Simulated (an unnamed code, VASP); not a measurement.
**Si: VASP beside the unnamed code**

```
Si
1.0
     0.00000    2.70080    2.70080
     2.70080    0.00000    2.70080
     2.70080    2.70080    0.00000
Si
2
Direct
  0.50000 0.50000 0.50000
  0.75000 0.75000 0.75000
```

Alike in both runs: functional LDA; k mesh 10 × 10 × 10; occupations gaussian, width 0.02 eV; no spin polarisation.

The unnamed code relaxed the structure, and its values are those at the end. VASP's run is a single point on that final structure, the one shown.

```csv
,VASP,unnamed code
version,VASP 6.6.1,unnamed code
potentials or method,"VASP PAW LDA potentials, release 64 (Si), cutoff 500 eV","scalar-relativistic, plane waves, PAW"
valence electrons in the cell,8,8
```

```tsv
	VASP	unnamed code	unnamed code less VASP
gap on the k mesh at the Fermi level (eV)	0.45	0.45	+0.003
least direct gap on the mesh (eV)	2.53	2.53	+0.002
pressure (GPa)	0.1	0.0	-0.06
```

LDA's correlation is that of Perdew and Zunger in VASP and of Perdew and Wang (1992) in the unnamed code.

Time and hardware:

|  | VASP | unnamed code |
| --- | --- | --- |
| wall time | not given | 3.1 s |
| run on | 1 core | 1 thread |
| processor | Intel Xeon Platinum 8488C (Sapphire Rapids) | Intel Xeon Platinum 8488C (Sapphire Rapids) |
| launch command | `mpirun -np 1 vasp_std > vasp.out` | `dft run input.yaml --threads 1 --pin off --max-ram 3072MiB --backend cpu --events-out ev --progress --plain --runs-dir out` |

Each run was timed once on a host shared with other jobs, which can slow it. The unnamed code's time covers its whole relaxation, of 4 steps. The unnamed code was a development build.
